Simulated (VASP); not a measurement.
Wanted: the native input for a VASP 6.6.1 run.

| Quantity | Value |
| --- | --- |
| Task | relaxation of cell and atoms |
| Functional | PBEsol |
| Potentials or basis | VASP PAW PBE potentials, release 64 (Sc_sv, Al, H) |
| Cutoff | 600 eV |
| k mesh | 6 × 6 × 6 |
| Occupations | fermi-dirac, width 0.03 eV |
| Spin | no spin polarisation |
| Dipole correction | no |
| Further INCAR settings | ALGO = Normal; EDIFF = 1e-07; IBRION = 2; EDIFFG = -0.01; NSW = 100; ISIF = 3 |

The structure of ScAlH6 lies in POSCAR:

```
ScAlH6
1.0
    3.3258298800      1.9201687800      2.1407911600
   -3.3258298800      1.9201687800      2.1407911600
    0.0000000000     -3.8403375600      2.1407911600
Sc Al H
1 1 6
Direct
    0.5000000000      0.5000000000      0.5000000000
    0.0000000000      0.0000000000      0.0000000000
    0.9399501200      0.2918228700      0.2918228700
    0.2918228700      0.9399501200      0.2918228700
    0.2918228700      0.2918228700      0.9399501200
    0.0600498800      0.7081771300      0.7081771300
    0.7081771300      0.0600498800      0.7081771300
    0.7081771300      0.7081771300      0.0600498800
```

These files were run (other wordings do the same):

INCAR

```
SYSTEM = ScAlH6
ALGO = Normal ; EDIFF = 1E-7
EDIFFG = -0.01 ; ENCUT = 600
GGA = PS ; IBRION = 2
ISIF = 3 ; ISMEAR = -1
LASPH = .True. ; LCHARG = .False.
LREAL = .False. ; LWAVE = .False.
NELM = 100 ; NSW = 100
PREC = Accurate ; SIGMA = 0.03
```

KPOINTS

```
k-points
0
Gamma
  6 6 6
  0 0 0
```

Potentials or basis: VASP PAW PBE potentials, release 64 (Sc_sv, Al, H).

Launch:

```sh
$ cat potpaw_PBE.64/Sc_sv/POTCAR potpaw_PBE.64/Al/POTCAR potpaw_PBE.64/H/POTCAR > POTCAR
$ mpirun -np 1 vasp_std > vasp.out
```

It gave:

| Property | Result |
| --- | --- |
| Relaxed volume | 7.21 Å³/atom |
| Relaxed cell | a = 3.912 Å, b = 3.912 Å, c = 3.912 Å, α = 98.47°, β = 98.47°, γ = 98.47° |
| Space group after relaxing (to 0.1 Å) | R-3m (No. 166) |
| Energy gained by relaxing | 207.2 meV/atom |
| Ionic steps | 12 |
| Pressure after relaxing | 0.1 GPa |
| Largest force after relaxing | 0.009 eV/Å |
| Band gap on the k mesh | 1.11 eV (least direct gap 1.76 eV) |

Caveat: the volume moved by over 15 % at a fixed basis, so the end points are rough; the PAW data sets were made with another functional, which shifts forces and pressure a little.

Run time: 6.8 min on 1 thread of Intel(R) Xeon(R) 6975P-C (Granite Rapids) (shared host), peak memory 0.25 GiB.
